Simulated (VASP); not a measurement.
# H7C16O in VASP: a series of runs

Runs on H7C16O. Level: PBE. Tasks: single point.

Program: VASP 6.6.1. These are calculated values, not measurements. Logs are shortened: lines on timing, memory, paths and dates and some standing lists are left out, and cuts for length are marked.

## 1. The cell of the first run

The cell holds a slab with vacuum, 24 atoms: a = 5.049 Å, b = 5.049 Å, c = 15.776 Å, α = 90.00°, β = 90.00°, γ = 60.00°.

## 2. Single point, PBE, collinear spin, ferromagnetic start

INCAR reads:

```
SYSTEM = H7C16O
PREC = Accurate ; ENCUT = 520
EDIFF = 1E-6 ; ISMEAR = -1
SIGMA = 0.05 ; LREAL = Auto
LASPH = .True. ; NELM = 150
ALGO = Normal ; ISIF = 2
LWAVE = .False. ; LCHARG = .False.
ISPIN = 2 ; MAGMOM = 0 0 0 0 0 0 0 0 0 0 0 0 0 0 0 0 0 0 0 0 0 0 0 1
LORBIT = 11 ; GGA = PE
NBANDS = 60
```

KPOINTS reads:

```
regular mesh
0
Gamma
  2 2 1
  0 0 0
```

POSCAR reads:

```
H7C16O
1.0
    5.0487420000      0.0000000000      0.0000000000
    2.5243710000      4.3723390000      0.0000000000
    0.0000000000      0.0000000000     15.7764260000
H C O
7 16 1
Direct
    0.1666667000      0.1666667000      0.0633857000
    0.6666667000      0.1666667000      0.0633857000
    0.1666667000      0.6666667000      0.0633857000
    0.6666667000      0.6666667000      0.0633857000
    0.5003495019      0.0039298146      0.3655196788
   -0.0001763511      0.4969311989      0.3656599745
    0.3157977208      0.6632252155      0.4078909474
    0.1666667000      0.1666667000      0.1331100000
    0.6666667000      0.1666667000      0.1331100000
    0.1666667000      0.6666667000      0.1331100000
    0.6666667000      0.6666667000      0.1331100000
   -0.1666667000      0.3333333000      0.1657717000
    0.3333333000      0.3333333000      0.1657717000
   -0.1666667000      0.8333333000      0.1657717000
    0.3333333000      0.8333333000      0.1657717000
   -0.1654007973      0.3318605383      0.2654691482
    0.3331825787      0.3325520841      0.2642346046
   -0.1661608666      0.8330731213      0.2650826560
    0.3334460725      0.8338230117      0.2650232293
    0.0004611663     -0.0011146211      0.2885475966
    0.5001295146      0.0010649974      0.2958339551
    0.0013704616      0.4989876553      0.2959007310
    0.5000389317      0.4994108188      0.2969419417
    0.5103987001      0.4948414326      0.3878968916
```

Potentials or basis: VASP PAW PBE potentials, release 64 (H, C, O).

Started as:

```bash
$ cat potpaw_PBE.64/H/POTCAR potpaw_PBE.64/C/POTCAR potpaw_PBE.64/O/POTCAR > POTCAR
$ mpirun -np 1 vasp_std > vasp.out
```

OUTCAR:

```text
SYSTEM = H7C16O
   PREC = Accurate
   ENCUT = 520
   EDIFF = 1E-6
   ISMEAR = -1
   LREAL = Auto
   LASPH = .True.
   NELM = 150
   ISIF = 2
   ISPIN = 2
   LORBIT = 11
   GGA = PE

 ion  position               nearest neighbor table
   1  0.167  0.167  0.063-   8 1.10
   2  0.667  0.167  0.063-   9 1.10
   3  0.167  0.667  0.063-  10 1.10
   4  0.667  0.667  0.063-  11 1.10
   5  0.500  0.004  0.366-  21 1.10
   6  1.000  0.497  0.366-  22 1.10
   7  0.316  0.663  0.408-  24 0.98
   8  0.167  0.167  0.133-   1 1.10  13 1.55  12 1.55  15 1.55
   9  0.667  0.167  0.133-   2 1.10  12 1.55  13 1.55  14 1.55
  10  0.167  0.667  0.133-   3 1.10  15 1.55  14 1.55  13 1.55
  11  0.667  0.667  0.133-   4 1.10  14 1.55  15 1.55  12 1.55
  12  0.833  0.333  0.166-   9 1.55   8 1.55  11 1.55  16 1.57
  13  0.333  0.333  0.166-   8 1.55   9 1.55  10 1.55  17 1.55
  14  0.833  0.833  0.166-  11 1.55  10 1.55   9 1.55  18 1.57
  15  0.333  0.833  0.166-  10 1.55  11 1.55   8 1.55  19 1.57
  16  0.835  0.332  0.265-  20 1.50  22 1.54  23 1.54  12 1.57
  17  0.333  0.333  0.264-  21 1.53  22 1.53  23 1.55  13 1.55
  18  0.834  0.833  0.265-  20 1.50  21 1.54  22 1.54  14 1.57
  19  0.333  0.834  0.265-  20 1.50  21 1.54  23 1.55  15 1.57
  20  0.000  0.999  0.289-  18 1.50  16 1.50  19 1.50
  21  0.500  0.001  0.296-   5 1.10  17 1.53  18 1.54  19 1.54
  22  0.001  0.499  0.296-   6 1.10  17 1.53  16 1.54  18 1.54
  23  0.500  0.499  0.297-  24 1.44  16 1.54  19 1.55  17 1.55
  24  0.510  0.495  0.388-   7 0.98  23 1.44

  LATTYP: Found a hexagonal cell.
 ALAT       =     5.0487421480
 C/A-ratio  =     3.1248230822

  Lattice vectors:

 A1 = (  -2.5243710000,  -4.3723390000,   0.0000000000)
 A2 = (   5.0487420000,   0.0000000000,   0.0000000000)
 A3 = (   0.0000000000,   0.0000000000,  15.7764260000)

Analysis of symmetry for initial positions (statically):
=====================================================================
 Subroutine PRICEL returns:
 Original cell was already a primitive cell.

 Routine SETGRP: Setting up the symmetry group for a
 hexagonal supercell.

 Subroutine GETGRP returns: Found  1 space group operations
 (whereof  1 operations were pure point group operations)
 out of a pool of 24 trial point group operations.

The static configuration has the point symmetry C_1 .

Analysis of symmetry for dynamics (positions and initial velocities):
=====================================================================
 Subroutine PRICEL returns:
 Original cell was already a primitive cell.

 Routine SETGRP: Setting up the symmetry group for a
 hexagonal supercell.

 Subroutine GETGRP returns: Found  1 space group operations
 (whereof  1 operations were pure point group operations)
 out of a pool of 24 trial point group operations.

The dynamic configuration has the point symmetry C_1 .

Analysis of structural, dynamic, and magnetic symmetry:
=====================================================================
 Subroutine PRICEL returns:
 Original cell was already a primitive cell.

 Routine SETGRP: Setting up the symmetry group for a
 hexagonal supercell.

 Subroutine GETGRP returns: Found  1 space group operations
 (whereof  1 operations were pure point group operations)
 out of a pool of 24 trial point group operations.

The overall configuration has the point symmetry C_1 .

 Subroutine INISYM returns: Found  1 space group operations
 (whereof  1 operations are pure point group operations),
 and found     1 'primitive' translations

----------------------------------------------------------------------------------------

                                     Primitive cell

  volume of cell :     348.2616

  direct lattice vectors                    reciprocal lattice vectors
     5.048742000  0.000000000  0.000000000     0.198069143 -0.114355268  0.000000000
     2.524371000  4.372339000  0.000000000     0.000000000  0.228710537  0.000000000
     0.000000000  0.000000000 15.776426000     0.000000000  0.000000000  0.063385712

  length of vectors
     5.048742000  5.048742148 15.776426000     0.228710544  0.228710537  0.063385712

  position of ions in fractional coordinates (direct lattice)
     0.166666700  0.166666700  0.063385700
[... 85 lines left out ...]
   total plane-waves  NPLWV = 192000
   dimension x,y,z NGX =    40 NGY =   40 NGZ =  120
   dimension x,y,z NGXF=    80 NGYF=   80 NGZF=  240
   ions per type =               7  16   1
   NGX,Y,Z   is equivalent  to a cutoff of  13.17, 13.17, 12.65 a.u.
   NGXF,Y,Z  is equivalent  to a cutoff of  26.34, 26.34, 25.29 a.u.
 SYSTEM =  H7C16O
   PREC   = accura    normal or accurate (medium, high low for compatibility)
   ISTART =      0    job   : 0-new  1-cont  2-samecut
   ICHARG =      2    charge: 1-file 2-atom 10-const
   ISPIN  =      2    spin polarized calculation?
   LNONCOLLINEAR =      F non collinear calculations
   LSORBIT =      F    spin-orbit coupling
   LASPH  =      T    aspherical Exc in radial PAW
   ENCUT  =  520.0 eV  38.22 Ry    6.18 a.u.   9.39  9.39 29.33*2*pi/ulx,y,z
   NELM   =    150;   NELMIN=  2; NELMDL= -5     # of ELM steps
   EDIFF  = 0.1E-05   stopping-criterion for ELM
   LREAL  =      T    real-space projection
   EDIFFG = 0.1E-04   stopping-criterion for IOM
   NSW    =      0    number of steps for IOM
   IBRION =     -1    ionic relax: 0-MD 1-quasi-New 2-CG
   NFREE  =      0    steps in history (QN), initial steepest desc. (CG)
   ISIF   =      2    stress and relaxation
   ISYM   =      2    0-nonsym 1-usesym 2-fastsym
   POTIM  = 0.5000    time-step for ionic-motion
   TEBEG  =    0.0;   TEEND  =   0.0 temperature during run
   PSTRESS=    0.0 pullay stress
   NELECT =      77.0000    total number of electrons
   NUPDOWN=      -1.0000    fix difference up-down
   EMIN   =  10.00;   EMAX   =-10.00  energy-range for DOS
   EFERMI =   0.00;   METHOD = LEGACY
   ISMEAR =    -1;   SIGMA  =   0.05  broadening in eV -4-tet -1-fermi 0-gaus
   EFERMI_NEDOS =   21; number of points for ismear=-14 and -15
   IALGO  =     38    algorithm
   IMIX   =      4    mixing-type and parameters
     AMIX     =   0.40;   BMIX     =  1.00
     AMIX_MAG =   1.60;   BMIX_MAG =  1.00
  volume/ion in A,a.u.               =      14.51        97.92
  Fermi-wavevector in a.u.,A,eV,Ry     =   0.989927  1.870691 13.333105  0.979956
  Thomas-Fermi vector in A             =   2.121561
   LORBIT       =     11    0 simple, 1 ext, 2 COOP (PROOUT), +10 PAW based schemes
   GGA     = PE    functional components
   LHFCALC =     F    Hartree Fock is set to
   AEXX    =    0.0000 exact exchange contribution
   IVDW    =     0    specifies the selected vdW correction
   LEPSILON=     F    determine dielectric tensor
   LRPA    =     F    only Hartree local field effects (RPA)
 spin polarized calculation
  energy-cutoff  :      520.00
  volume of cell :      348.26
 maximum number of plane-waves:      9407
 NGX is ok and might be reduce to    40

 number of electron      76.9999997 magnetization       1.0000127

 Free energy of the ion-electron system (eV)
  ---------------------------------------------------
  ext. energy  EPLUGINS =         0.00000000
  ---------------------------------------------------
  free energy    TOTEN  =      -175.67071153 eV

  energy without entropy =     -175.67070998  energy(sigma->0) =     -175.67071075

 E-fermi :   0.4925     XC(G=0):  -5.3441

 val. band max:       -0.1495061289   @ k =   0.5000   0.5000   0.0000
 cond. band min:       1.1085743652   @ k =   0.0000   0.0000   0.0000
 fundamental gap:      1.2580804941
 Fermi energy:         0.4924859299

 spin component 1

 k-point     1 :       0.0000    0.0000    0.0000
  band No.  band energies     occupation
      1     -21.6779      1.00000
      2     -19.9760      1.00000
      3     -17.2586      1.00000
      4     -15.0104      1.00000
      5     -14.9770      1.00000
      6     -14.9067      1.00000
[... 201 lines left out ...]
     49       6.8793      0.00000
     50       7.3602      0.00000
 Fermi energy:         0.4924859299

 spin component 2

 k-point     1 :       0.0000    0.0000    0.0000
  band No.  band energies     occupation
      1     -21.6473      1.00000
      2     -19.9125      1.00000
      3     -17.1877      1.00000
      4     -14.9547      1.00000
      5     -14.9028      1.00000
      6     -14.8443      1.00000
[... 201 lines left out ...]
     49       7.0347      0.00000
     50       7.4109      0.00000
 [bands above 50 left out]

------------------------ aborting loop because EDIFF is reached ----------------------------------------

  FORCE on cell =-STRESS in cart. coord.  units (eV):
  Direction    XX          YY          ZZ          XY          YZ          ZX
  --------------------------------------------------------------------------------------
  -------------------------------------------------------------------------------------
  Total        2.7195506      2.4293341     -1.2006461      0.2404887      0.0892775      0.0951170
  in kB       12.5112901     11.1761495     -5.5235713      1.1063681      0.4107211      0.4375856
  external PRESSURE =       6.0546228 kB  Pullay stress =       0.0000000 kB

 VOLUME and BASIS-vectors are now :
 -----------------------------------------------------------------------------
  energy-cutoff  :      520.00
  volume of cell :      348.26
      direct lattice vectors                 reciprocal lattice vectors
     5.048742000  0.000000000  0.000000000     0.198069143 -0.114355268  0.000000000
     2.524371000  4.372339000  0.000000000     0.000000000  0.228710537  0.000000000
     0.000000000  0.000000000 15.776426000     0.000000000  0.000000000  0.063385712

 POSITION                                       TOTAL-FORCE (eV/Angst)
 -----------------------------------------------------------------------------------
      1.26219      0.72872      1.00000        -0.016589     -0.005243     -0.178028
      3.78656      0.72872      1.00000         0.010156     -0.003920     -0.189938
      2.52437      2.91489      1.00000         0.005726      0.009138     -0.189661
      5.04874      2.91489      1.00000        -0.003954     -0.006075     -0.221331
      2.53606      0.01718      5.76659         0.002869      0.011831      0.026401
      6.30229      2.17275      5.76881         0.015702      0.002405      0.021452
[... 16 lines left out ...]
      3.78527      2.18359      4.68468        -0.051559      0.037628     -0.122023
      3.82603      2.16361      6.11963         0.069744     -0.091088      0.143017
 -----------------------------------------------------------------------------------
    total drift:                               -0.002229      0.008032     -0.046817

  FREE ENERGIE OF THE ION-ELECTRON SYSTEM (eV)
  ---------------------------------------------------
  free  energy   TOTEN  =      -175.6707115264 eV

  energy  without entropy=     -175.6707099833  energy(sigma->0) =     -175.67071075

 total charge

# of ion       s       p       d       tot
------------------------------------------
    1        0.651   0.044   0.000   0.694
    2        0.651   0.043   0.000   0.694
    3        0.651   0.043   0.000   0.694
    4        0.650   0.044   0.000   0.694
    5        0.646   0.045   0.000   0.692
    6        0.646   0.045   0.000   0.692
[... 16 lines left out ...]
   23        0.821   1.684   0.000   2.505
   24        1.564   3.582   0.000   5.147
--------------------------------------------------
tot         19.347  31.861   0.000  51.208

 magnetization (x)

# of ion       s       p       d       tot
------------------------------------------
    1        0.002  -0.000   0.000   0.002
    2        0.002  -0.000   0.000   0.002
    3        0.002  -0.000   0.000   0.002
    4        0.005   0.000   0.000   0.005
    5       -0.001   0.000   0.000  -0.000
    6       -0.001   0.000   0.000  -0.001
[... 16 lines left out ...]
   23        0.002   0.009   0.000   0.011
   24        0.001   0.014   0.000   0.014
--------------------------------------------------
tot          0.063   0.483   0.000   0.546
```

It took 4.1 min on 1 thread of AMD EPYC 9R45 (Zen 5), shared host; peak memory 0.59 GiB.

What came out:

```yaml
Free_energy: -175.6707 eV
Largest_force: 1.297 eV/Å
Band_gap_on_the_k_mesh: 1.26 eV (least direct gap 1.47 eV)
Net_moment: 1.00 μB per cell
Site_moments: H +0.00, +0.01, -0.00 (each value once); C -0.00, +0.01, +0.03, +0.00, -0.01, +0.40 (each value once); O +0.01 μB
Valence_electrons_inside_the_program's_atomic_spheres: H 0.69, 0.74 (each value once); C 2.59, 2.55, 2.56, 2.58, 2.53, 2.61, 2.60, 2.50 (each value once); O 5.15
```

Forces on the atoms (eV/Å):
```
H   -0.017 -0.005 -0.178
H    0.010 -0.004 -0.190
H    0.006  0.009 -0.190
H   -0.004 -0.006 -0.221
H    0.003  0.012  0.026
H    0.016  0.002  0.021
H   -0.043  0.061  0.001
C    0.011  0.006  1.297
C   -0.014 -0.013  1.240
C   -0.021 -0.008  1.229
C    0.018  0.003  1.204
C   -0.137  0.172 -1.090
C    0.094  0.057 -0.840
C   -0.094 -0.083 -1.180
C    0.122 -0.177 -1.189
C    0.004  0.016  0.001
C    0.001  0.014  0.044
C   -0.017 -0.009  0.017
C    0.027  0.008 -0.010
C   -0.009 -0.013  0.021
C    0.008  0.006 -0.018
C    0.018  0.006 -0.018
C   -0.052  0.038 -0.122
O    0.070 -0.091  0.143
```

Caveat: the k points lie up to 0.72 Å⁻¹ apart; there is no dipole correction, which matters where the two faces differ.

[end of part 1 of 3]
